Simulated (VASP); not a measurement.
The system is SnTe.

```
Sn Te
1.0
     0.00000    3.16000    3.16000
     3.16000    0.00000    3.16000
     3.16000    3.16000    0.00000
Sn Te
1 1
Cartesian
  0.0000 0.0000 0.0000
  3.1600 3.1600 3.1600
```

Base run:

| Property | Result |
| --- | --- |
| Program | VASP 6.6.1 |
| Functional | PBE |
| Potentials or basis | VASP PAW PBE potentials, release 64 (Sn_d, Te) |
| Cutoff | 500 eV |
| k mesh | 10 × 10 × 10 |
| Occupations | gaussian, width 0.03 eV |
| Spin | non-collinear spin, zero start, spin-orbit coupling |
| Starting moments | [[0.0, 0.0, 0.0], [0.0, 0.0, 0.0]] μB |

Its results: pressure 1.9 GPa; net moment 0.00 μB per cell.

Question: The run is repeated on the same cell with these changes: functional from PBE to LDA; potentials or basis from VASP PAW PBE potentials, release 64 (Sn_d, Te) to VASP PAW LDA potentials, release 64 (Sn_d, Te). What comes out?

Answer: Pressure -1.8 GPa; net moment 0.00 μB per cell.

Wall time of the runs with 2 atoms in the input: PBE single point with spin-orbit coupling, 4.8 min; LDA single point with spin-orbit coupling, 4.8 min. They ran on one MPI rank of AMD EPYC 9755. Each time covers all that its run computed. The hosts were shared with other jobs, which can slow a run.
